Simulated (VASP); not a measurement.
A run of VASP 6.6.1 is set up as follows.

Contents of INCAR:

```
SYSTEM = Y
ALGO = Normal ; EDIFF = 1E-6
ENCUT = 520 ; GGA = PE
ISIF = 2 ; ISMEAR = -1
LASPH = .TRUE. ; LCHARG = .FALSE.
LREAL = .FALSE. ; LWAVE = .FALSE.
NBANDS = 30 ; NELM = 100
PREC = Accurate ; SIGMA = 0.05
```

KPOINTS

```
k-points
0
G
  10 7 6
  0 0 0
```

POSCAR

```
Y
1.0
   -1.8290090914      3.1679366739      0.0000000000
    0.0000000000      0.0000000000      5.6733912590
    5.4870272744      3.1679366739      0.0000000000
Y
4
Direct
    0.5000000000      0.2500000000      0.1666666670
    0.0000000000      0.2500000000      0.6666666670
    0.0000000000      0.7500000000      0.3333333330
    0.5000000000      0.7500000000      0.8333333330
```

Potentials or basis: VASP PAW PBE potentials, release 64 (Y_sv).

Command:

```bash
$ cat potpaw_PBE.64/Y_sv/POTCAR > POTCAR
$ mpirun -np 1 vasp_std > vasp.out
```

Question: What does it give for the pressure?

Answer: -0.1 GPa.

Question: What does it give for the band gap on the k mesh?

Answer: Zero (bands 22 and 23 overlap by 0.68 eV).

Stress tensor (GPa, compression positive):
```
-0.12  0.00  0.00
 0.00 -0.12  0.00
 0.00  0.00  0.03
```

Time and hardware: the PBE single point behind this (4 atoms in its input) took 2.5 min of wall time on one MPI rank of AMD EPYC 9R45 (Zen 5). The host was shared with other jobs.
